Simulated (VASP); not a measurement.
# CF4 in VASP: further runs, part 2 of 2

VASP 6.6.1. The steps go on from the part before.

### Step 4. Single point, PBE+D3(BJ)

This run uses another cell than the first one, of 11.41 Å³/atom.

The input, INCAR:

```
ALGO = Normal
EDIFF = 1E-6
ENCUT = 520
GGA = PE
GGA_COMPAT = False
ISIF = 2
ISMEAR = -1
IVDW = 12
LASPH = True
LCHARG = False
LREAL = False
LWAVE = False
NBANDS = 117
NELM = 120
PREC = Accurate
SIGMA = 0.02
```

The input, KPOINTS:

```
k-points
0
Gamma
  1 1 1
```

The input, POSCAR:

```
CF4
1.0
    6.9942920000      0.0000000000      0.0000000000
    0.0000000000      6.9942920000      0.0000000000
    0.0000000000      0.0000000000      6.9942920000
C F
6 24
Direct
    0.2435557452      0.5936126201      0.0486825543
    0.9313737545      0.1101898520      0.8897255076
    0.7155549125      0.6145439739      0.2691194477
    0.5485044090     -0.0108803007      0.5161637518
    0.0731024670      0.4314804129      0.5709512843
    0.4244747002      0.0726449511      0.0592483128
    0.2293727514      0.7459082349      0.1602449540
    0.2441848296      0.4372565515      0.1445607361
    0.0853410181      0.6144581896     -0.0406760255
    0.3965519312      0.6246522164     -0.0641523116
    1.0151563589      0.2165623054      1.0102237653
    0.7674400783      0.1992767817      0.8515944144
    1.0396191637      0.0849120969      0.7444070107
    0.9008488636     -0.0661539438      0.9550930959
    0.5616150999      0.6622971989      0.3798668972
    0.8548256207      0.7391884697      0.3061639405
    0.7524421342      0.4259044375      0.3313988035
    0.6824278998      0.6166170929      0.0907883171
    0.5410983699      0.1665643928      0.5646747376
    0.3679142935     -0.0848263127      0.4883410644
    0.6756080530     -0.0114378982      0.3781083203
    0.6369622544     -0.1084884646      0.6675729295
    0.2358637586      0.3850854382      0.6641987495
   -0.0932331678      0.4584595553      0.6630692570
    0.1004962332      0.6124994496      0.4959758615
    0.0490971781      0.2991725253      0.4440906957
    0.5067703779      0.2433841767      0.0290665588
    0.3406063115      0.0966931321      0.2273282271
    0.3140989824      0.0367728428     -0.0826388146
    0.5425709993     -0.0686273893      0.0762764837
```

Run with:

```sh
cat potpaw_PBE.64/C/POTCAR potpaw_PBE.64/F/POTCAR > POTCAR
mpirun -np 1 vasp_gam > vasp.out
```

Run time: 64 s. Hardware: 1 thread of Intel Xeon 8259CL, shared host; peak memory 0.36 GiB.

It converged, with:

```
Free energy                : -148.8769 eV
Pressure                   : 12.6 GPa
Largest force              : 5.001 eV/Å
Dispersion energy per atom : -0.049 eV
```

Forces on the atoms (eV/Å):
```
C    0.639  2.955 -0.037
C   -2.157 -1.352 -0.050
C    0.087 -1.233  3.334
C    0.463 -1.293  2.200
C    0.309  2.663 -0.406
C    0.804  1.900  1.218
F    1.355  1.430  2.812
F    0.756 -1.450  1.069
F   -3.152 -1.426 -3.612
F   -0.558 -1.139 -0.602
F    1.795  1.851  3.220
F   -0.292 -0.453 -0.959
F    1.037 -0.024 -3.610
F   -0.706 -0.646  1.114
F    0.063 -0.678 -0.889
F    0.542 -1.132 -0.124
F    0.129  1.605 -1.138
F   -0.122 -0.615 -2.081
F   -1.456  2.541  1.071
F    1.798  0.322  0.755
F   -0.193 -0.084 -1.193
F   -1.039 -0.160 -0.656
F   -0.681  0.413  0.900
F    0.479 -0.712  1.309
F    1.043 -1.057  0.002
F   -0.007 -1.167 -1.530
F    0.655  0.290 -0.333
F   -1.734  0.130  0.265
F   -1.638 -0.538 -1.625
F    1.779 -0.942 -0.422
```

Stress tensor (GPa, compression positive):
```
11.29 -0.91  2.73
-0.91 10.07  2.58
 2.73  2.58 16.46
```

Levels at points of the mesh, in eV from the Fermi level:
```tsv
k point	band 94	band 95	band 96	band 97	band 98	band 99
(0.00, 0.00, 0.00)	-0.73	-0.71	-0.58	8.34	9.59	10.05
```

Caveat: the k points lie up to 0.90 Å⁻¹ apart, too coarse for converged energies, forces and pressures; the atoms stand as in a frame of molecular dynamics.

### Step 5. Single point, PBE+D3(BJ)

This run uses another cell than the first one, of 20.02 Å³/atom.

The input, INCAR:

```
ALGO     = Normal         # electronic algorithm
EDIFF    = 1E-7           # SCF threshold, eV
ENCUT    = 520            # plane-wave cutoff, eV
GGA      = PE             # functional
ISIF     = 2              # what is computed and relaxed
ISMEAR   = -1             # smearing method
IVDW     = 12             # dispersion correction
LASPH    = T              # aspherical terms in the spheres
LCHARG   = F              # write CHGCAR
LREAL    = Auto         
LWAVE    = F              # write WAVECAR
NBANDS   = 117            # bands
NELM     = 80             # most SCF steps
PREC     = Accurate       # precision mode
SIGMA    = 0.02           # smearing width, eV
```

KPOINTS is that of step 4.

The input, POSCAR:

```
CF4
1.0
    8.4371370000      0.0000000000      0.0000000000
    0.0000000000      8.4371370000      0.0000000000
    0.0000000000      0.0000000000      8.4371370000
C F
6 24
Direct
    0.2117645820      0.5576065127      0.0538067504
    0.9400151267      0.0813388422      0.9050273851
    0.7139345006      0.6214910833      0.1560950074
    0.5370686093      0.0767987173      0.5674845881
    0.0538061011      0.4842583656      0.5630780839
    0.4187184779      0.0790815077      0.0730365338
    0.2311268054      0.7140627567      0.0365648342
    0.2543897047      0.5146475685      0.2001461933
    0.0596728434      0.5199969524      0.0308268683
    0.3014186341      0.4814693247     -0.0524869142
    1.0286245933      0.2090110880      0.8718263810
    0.8005038019      0.1286611378      0.9639212063
    0.9172591208     -0.0024507190      0.7721545307
    1.0133981970     -0.0092332732      1.0119557666
    0.5630810165      0.6518347332      0.1953491750
    0.8100396296      0.6694370545      0.2736928613
    0.7315607132      0.4660442412      0.1335535780
    0.7506721466      0.6995164462      0.0222734579
    0.5869675488      0.1442388144      0.7017553180
    0.3902856555      0.0210334882      0.5875131592
    0.5375256070      0.1847653952      0.4518081955
    0.6338717423     -0.0424830043      0.5288440437
    0.1882226913      0.4139125244      0.6085695036
   -0.0345190594      0.5169050805      0.6904873998
    0.0880083695      0.6186859379      0.4868144275
   -0.0265376535      0.3871940351      0.4668300128
    0.5073108237      0.2032165439      0.1158153997
    0.3233647588      0.0385178445      0.1935747743
    0.3321444269      0.1186000352     -0.0535471956
    0.5118741848     -0.0442810347      0.0362466745
```

Potentials or basis: VASP PAW PBE potentials, release 64 (C, F).

Run with:

```sh
cat potpaw_PBE.64/C/POTCAR potpaw_PBE.64/F/POTCAR > POTCAR
mpirun -np 1 vasp_gam > vasp.out
```

OUTCAR:

```text
EDIFF = 1E-7
   ENCUT = 520
   GGA = PE
   ISIF = 2
   ISMEAR = -1
   IVDW = 12
   LASPH = T
   LREAL = Auto
   NELM = 80
   PREC = Accurate
 IVDW          = 12

 ion  position               nearest neighbor table
   1  0.212  0.558  0.054-   9 1.34   8 1.34  10 1.34   7 1.34
   2  0.940  0.081  0.905-  14 1.33  12 1.34  13 1.34  11 1.34
   3  0.714  0.621  0.156-  17 1.33  15 1.34  18 1.34  16 1.34
   4  0.537  0.077  0.567-  21 1.34  20 1.34  19 1.34  22 1.34
   5  0.054  0.484  0.563-  25 1.34  23 1.34  24 1.34  26 1.34
   6  0.419  0.079  0.073-  29 1.34  27 1.34  30 1.34  28 1.34
   7  0.231  0.714  0.037-   1 1.34
   8  0.254  0.515  0.200-   1 1.34
   9  0.060  0.520  0.031-   1 1.34
  10  0.301  0.481  0.948-   1 1.34
  11  0.029  0.209  0.872-   2 1.34
  12  0.801  0.129  0.964-   2 1.34
[... 16 lines left out ...]
  29  0.332  0.119  0.946-   6 1.34
  30  0.512  0.956  0.036-   6 1.34

  LATTYP: Found a simple cubic cell.
 ALAT       =     8.4371370000

  Lattice vectors:

 A1 = (   8.4371370000,   0.0000000000,   0.0000000000)
[... 213 lines left out ...]
 fundamental gap:      8.7637673581
 Fermi energy:        -6.1721795833

 k-point     1 :       0.0000    0.0000    0.0000
  band No.  band energies     occupation
      1     -31.2325      2.00000
      2     -31.2186      2.00000
      3     -31.1818      2.00000
      4     -31.1554      2.00000
      5     -31.1326      2.00000
      6     -31.1178      2.00000
[... 100 lines left out ...]
    107       5.6429      0.00000
    108       5.7204      0.00000
 [bands above 108 left out]

------------------------ aborting loop because EDIFF is reached ----------------------------------------

 Edisp (eV)   -0.81429

 E8    (eV) :    -0.1866

  FORCE on cell =-STRESS in cart. coord.  units (eV):
  Direction    XX          YY          ZZ          XY          YZ          ZX
  --------------------------------------------------------------------------------------
  -------------------------------------------------------------------------------------
  Total       4.22173     2.86314     3.17671    -0.19784    -0.05237     0.50540
  in kB      11.26202     7.63780     8.47429    -0.52776    -0.13970     1.34822
  external pressure =        9.12 kB  Pullay stress =        0.00 kB

 VOLUME and BASIS-vectors are now :
 -----------------------------------------------------------------------------
  energy-cutoff  :      520.00
  volume of cell :      600.60
      direct lattice vectors                 reciprocal lattice vectors
     8.437137000  0.000000000  0.000000000     0.118523618  0.000000000  0.000000000
     0.000000000  8.437137000  0.000000000     0.000000000  0.118523618  0.000000000
     0.000000000  0.000000000  8.437137000     0.000000000  0.000000000  0.118523618

 POSITION                                       TOTAL-FORCE (eV/Angst)
 -----------------------------------------------------------------------------------
      1.78669      4.70460      0.45397         0.023480      0.013445     -0.014619
      7.93104      0.68627      7.63584        -0.056920      0.092836     -0.058000
      6.02356      5.24361      1.31699         0.056993      0.136254      0.015320
      4.53132      0.64796      4.78795        -0.014631     -0.000760     -0.000543
      0.45397      4.08575      4.75077        -0.006968     -0.005601     -0.004244
      3.53279      0.66722      0.61622         0.033233     -0.042475      0.024097
[... 22 lines left out ...]
      2.80235      1.00064      7.98535        -0.199062      0.033656     -0.232650
      4.31875      8.06353      0.30582         0.144788     -0.134991     -0.027679
 -----------------------------------------------------------------------------------
    total drift:                               -0.007577     -0.020928     -0.004849

  FREE ENERGIE OF THE ION-ELECTRON SYSTEM (eV)
  ---------------------------------------------------
  free  energy   TOTEN  =      -154.3633139522 eV

  energy  without entropy=     -154.3633139522  energy(sigma->0) =     -154.36331395
```

Wall time 2.1 min (1 thread of Intel Xeon Platinum 8259CL at 2.50GHz (Skylake/Cascade Lake), shared host); peak memory 0.59 GiB.

What came out:

```yaml
Free_energy: -154.3633 eV
Pressure: 0.9 GPa
Largest_force: 0.469 eV/Å
Dispersion_energy_per_atom: -0.027 eV
```

Forces in eV/Å, atoms in the order of the input:
```
C    0.023  0.013 -0.015
C   -0.057  0.093 -0.058
C    0.057  0.136  0.015
C   -0.015 -0.001 -0.001
C   -0.007 -0.006 -0.004
C    0.033 -0.042  0.024
F    0.012  0.320 -0.040
F    0.128 -0.148  0.353
F   -0.374 -0.061 -0.064
F    0.237 -0.158 -0.226
F    0.092  0.158 -0.053
F   -0.199  0.093  0.067
F   -0.083 -0.156 -0.261
F    0.216 -0.217  0.296
F   -0.192  0.099  0.104
F    0.054  0.093  0.076
F    0.072 -0.396 -0.070
F    0.033  0.072 -0.102
F    0.143  0.188  0.375
F   -0.427 -0.158  0.058
F    0.004  0.329 -0.334
F    0.280 -0.341 -0.117
F    0.384 -0.208  0.107
F   -0.254  0.112  0.321
F    0.081  0.381 -0.181
F   -0.209 -0.250 -0.262
F    0.210  0.217  0.089
F   -0.188 -0.061  0.163
F   -0.199  0.034 -0.233
F    0.145 -0.135 -0.028
```

Levels at points of the mesh, in eV from the Fermi level:
| k point | band 93 | band 94 | band 95 | band 96 | band 97 | band 98 | band 99 | band 100 |
| --- | --- | --- | --- | --- | --- | --- | --- | --- |
| (0.00, 0.00, 0.00) | -0.62 | -0.60 | -0.57 | -0.56 | 8.21 | 10.17 | 10.37 | 10.46 |

Caveat: the k points lie up to 0.74 Å⁻¹ apart.

### Step 6. Single point, PBE+D3(BJ)

This run uses another cell than the first one, of 20.02 Å³/atom.

The input, INCAR:

```
PREC = Accurate
ENCUT = 520
EDIFF = 1E-7
ISMEAR = -1
SIGMA = 0.02
LREAL = Auto
LASPH = T
NELM = 60
ALGO = Normal
ISIF = 2
LWAVE = F
LCHARG = T
GGA = PE
IVDW = 12
LELF = T
LVHAR = T
NBANDS = 117
```

The input, KPOINTS:

```
Automatic mesh
0
Gamma
  1 1 1
```

The input, POSCAR:

```
CF4
1.0
    8.4371370000      0.0000000000      0.0000000000
    0.0000000000      8.4371370000      0.0000000000
    0.0000000000      0.0000000000      8.4371370000
C F
6 24
Direct
    0.2365257314      0.5537778988      0.0387927801
    0.9275895366      0.0600914742      0.8916531757
    0.7221644025      0.6387356280      0.1433543156
    0.5129465125      0.0602218501      0.5590996093
    0.0674636432      0.5024690247      0.5413447713
    0.4195024924      0.0694666923      0.0716475269
    0.2511278411      0.7083208439      0.0305316839
    0.2951949222      0.5134680165      0.1863072746
    0.0857755421      0.5003948614      0.0321080480
    0.3176551477      0.4808503169     -0.0753573161
    1.0149769999      0.1909889575      0.8671187869
    0.7718495030      0.0952218744      0.9183091373
    0.9406982487     -0.0245699459      0.7621068616
    0.9848601486     -0.0311835638      1.0085174627
    0.5813701970      0.6860621085      0.1879310482
    0.8295586524      0.6714837035      0.2526686481
    0.7238711425      0.4845126967      0.1167576158
    0.7494722440      0.7309707072      0.0155977081
    0.5419018323      0.1664427163      0.6731904436
    0.3638556539      0.0026430767      0.5720423883
    0.5336288838      0.1353421190      0.4271117086
    0.6200681582     -0.0553268247      0.5628568079
    0.1958247211      0.4259264725      0.5896549979
   -0.0331866129      0.5290657245      0.6621440425
    0.1106773542      0.6408334960      0.4816325728
   -0.0020504586      0.4220151931      0.4227263348
    0.5343637303      0.1670945962      0.1239164423
    0.3145498289      0.0436048389      0.1919608512
    0.3465749104      0.1426905833     -0.0449204511
    0.4813836732     -0.0662665546      0.0189756312
```

Potentials or basis: VASP PAW PBE potentials, release 64 (C, F).

Run with:

```sh
cat potpaw_PBE.64/C/POTCAR potpaw_PBE.64/F/POTCAR > POTCAR
mpirun -np 1 vasp_gam > vasp.out
```

OUTCAR:

```text
PREC = Accurate
   ENCUT = 520
   EDIFF = 1E-7
   ISMEAR = -1
   LREAL = Auto
   LASPH = T
   NELM = 60
   ISIF = 2
   GGA = PE
   IVDW = 12
 IVDW          = 12

 ion  position               nearest neighbor table
   1  0.237  0.554  0.039-   7 1.31  10 1.33   9 1.35   8 1.38
   2  0.928  0.060  0.892-  13 1.31  14 1.34  11 1.34  12 1.37
   3  0.722  0.639  0.143-  15 1.31  17 1.32  16 1.32  18 1.35
   4  0.513  0.060  0.559-  21 1.29  22 1.33  19 1.34  20 1.35
   5  0.067  0.502  0.541-  25 1.32  23 1.33  26 1.34  24 1.35
   6  0.420  0.069  0.072-  29 1.31  30 1.33  27 1.35  28 1.36
[... 369 lines left out ...]
  Total       3.18795     6.01041     9.30026    -0.81052    -0.89960     1.28321
  in kB       8.50425    16.03354    24.80963    -2.16216    -2.39979     3.42312
  external pressure =       16.45 kB  Pullay stress =        0.00 kB

 VOLUME and BASIS-vectors are now :
 -----------------------------------------------------------------------------
  energy-cutoff  :      520.00
  volume of cell :      600.60
      direct lattice vectors                 reciprocal lattice vectors
     8.437137000  0.000000000  0.000000000     0.118523618  0.000000000  0.000000000
     0.000000000  8.437137000  0.000000000     0.000000000  0.118523618  0.000000000
     0.000000000  0.000000000  8.437137000     0.000000000  0.000000000  0.118523618

 POSITION                                       TOTAL-FORCE (eV/Angst)
 -----------------------------------------------------------------------------------
      1.99560      4.67230      0.32730         0.138378     -1.406519      1.688601
      7.82620      0.50700      7.52300        -0.283968     -0.144474     -0.029517
      6.09300      5.38910      1.20950         0.185254      1.122811     -0.453180
      4.32780      0.50810      4.71720        -0.053509      0.028012      0.806698
      0.56920      4.23940      4.56740        -0.298540      0.307564     -0.563029
      3.53940      0.58610      0.60450         0.068633      0.431812      0.893790
[... 22 lines left out ...]
      2.92410      1.20390      8.05814        -0.849865      0.326002     -0.996119
      4.06150      7.87804      0.16010        -0.011500     -0.081344      0.165889
 -----------------------------------------------------------------------------------
    total drift:                                0.006697     -0.016554      0.009856

  FREE ENERGIE OF THE ION-ELECTRON SYSTEM (eV)
  ---------------------------------------------------
  free  energy   TOTEN  =      -153.6590966492 eV

  energy  without entropy=     -153.6590966492  energy(sigma->0) =     -153.65909665
```

OSZICAR:

```text
N       E                     dE             d eps       ncg     rms          rms(c)
DAV:   1     0.199936198531E+04    0.19994E+04   -0.11723E+05   258   0.157E+03
DAV:   2     0.610620623472E+01   -0.19933E+04   -0.19505E+04   287   0.400E+02
DAV:   3    -0.160041719358E+03   -0.16615E+03   -0.16547E+03   260   0.125E+02
DAV:   4    -0.163033134328E+03   -0.29914E+01   -0.29819E+01   268   0.186E+01
DAV:   5    -0.163114806424E+03   -0.81672E-01   -0.81552E-01   276   0.285E+00    0.240E+01
DAV:   6    -0.152802761743E+03    0.10312E+02   -0.46654E+01   276   0.218E+01    0.110E+01
DAV:   7    -0.152826730445E+03   -0.23969E-01   -0.29564E+00   276   0.568E+00    0.559E+00
DAV:   8    -0.152838691816E+03   -0.11961E-01   -0.18009E-01   284   0.196E+00    0.112E+00
DAV:   9    -0.152848486388E+03   -0.97946E-02   -0.36450E-02   276   0.739E-01    0.284E-01
DAV:  10    -0.152848481826E+03    0.45621E-05   -0.43464E-03   276   0.282E-01    0.103E-01
DAV:  11    -0.152848452826E+03    0.29000E-04   -0.55412E-04   276   0.111E-01    0.382E-02
DAV:  12    -0.152848473684E+03   -0.20858E-04   -0.11198E-04   260   0.469E-02    0.159E-02
DAV:  13    -0.152848475741E+03   -0.20574E-05   -0.25849E-05   260   0.324E-02    0.715E-03
DAV:  14    -0.152848480591E+03   -0.48501E-05   -0.77106E-06   260   0.144E-02    0.466E-03
DAV:  15    -0.152848481981E+03   -0.13900E-05   -0.23504E-06   276   0.911E-03    0.281E-03
DAV:  16    -0.152848483656E+03   -0.16748E-05   -0.77827E-07   260   0.583E-03    0.193E-03
DAV:  17    -0.152848483900E+03   -0.24425E-06   -0.37655E-07   236   0.393E-03    0.834E-04
DAV:  18    -0.152848483930E+03   -0.29384E-07   -0.25740E-07   196   0.257E-03
   1 F= -.15365910E+03 E0= -.15365910E+03  d E =-.741790E-12
```

Run time: 2.4 min. Hardware: 1 thread of Intel Xeon Platinum 8259CL at 2.50GHz (Skylake/Cascade Lake), shared host; peak memory 0.59 GiB.

What came out:

```
Free energy                : -153.6591 eV
Pressure                   : 1.6 GPa
Largest force              : 2.618 eV/Å
Dispersion energy per atom : -0.027 eV
```

Forces on the atoms (eV/Å):
```
C    0.138 -1.407  1.689
C   -0.284 -0.144 -0.030
C    0.185  1.123 -0.453
C   -0.054  0.028  0.807
C   -0.299  0.308 -0.563
C    0.069  0.432  0.894
F   -0.520  0.936 -0.710
F   -0.133 -0.343 -0.690
F   -0.023  0.622 -0.099
F    0.396  0.111 -0.195
F   -0.268  0.397  0.806
F    1.031  0.149  0.081
F   -0.353 -0.982 -1.727
F    0.054  0.628  0.788
F   -1.879 -0.181  1.434
F    0.790  0.256  0.838
F    0.010 -0.696 -0.719
F    0.983 -0.662 -1.038
F   -0.160 -0.001  1.121
F    0.334 -0.016  0.077
F   -0.298  1.033 -2.387
F    0.208 -1.038  0.583
F    0.405 -0.613  0.513
F   -0.084 -0.427  0.045
F    0.419  1.287 -0.233
F   -0.415 -0.585  0.264
F    0.223 -0.201  0.157
F    0.385 -0.257 -0.424
F   -0.850  0.326 -0.996
F   -0.011 -0.081  0.166
```

Stress tensor (GPa, compression positive):
```
 0.85 -0.22  0.34
-0.22  1.60 -0.24
 0.34 -0.24  2.48
```

Caveat: the k points lie up to 0.74 Å⁻¹ apart.

### Step 7. Overview

| cell | pressure (GPa) | largest force (eV/Å) |
| --- | --- | --- |
| a = 6.468 Å, 30 atoms, atomic positions A | 20.2 | 4.00 |
| a = 6.560 Å, 30 atoms, atomic positions B | 19.4 | 4.16 |
| a = 6.994 Å, 30 atoms, atomic positions C | 12.6 | 5.00 |
| a = 8.437 Å, 30 atoms, atomic positions D | 0.9 | 0.47 |
| a = 8.437 Å, 30 atoms, atomic positions E | 1.6 | 2.62 |

Alike in all rows: task single point; level PBE+D3(BJ); potentials or basis VASP PAW PBE potentials, release 64 (C, F); no spin polarisation; k mesh 1 × 1 × 1; cutoff (eV) 520; smearing fermi-dirac 0.02 eV.

Caveats: all runs use coarse meshes; the atoms stand as in a frame of molecular dynamics (at least some runs).

Absolute energies hang on the potentials; compare differences alone.
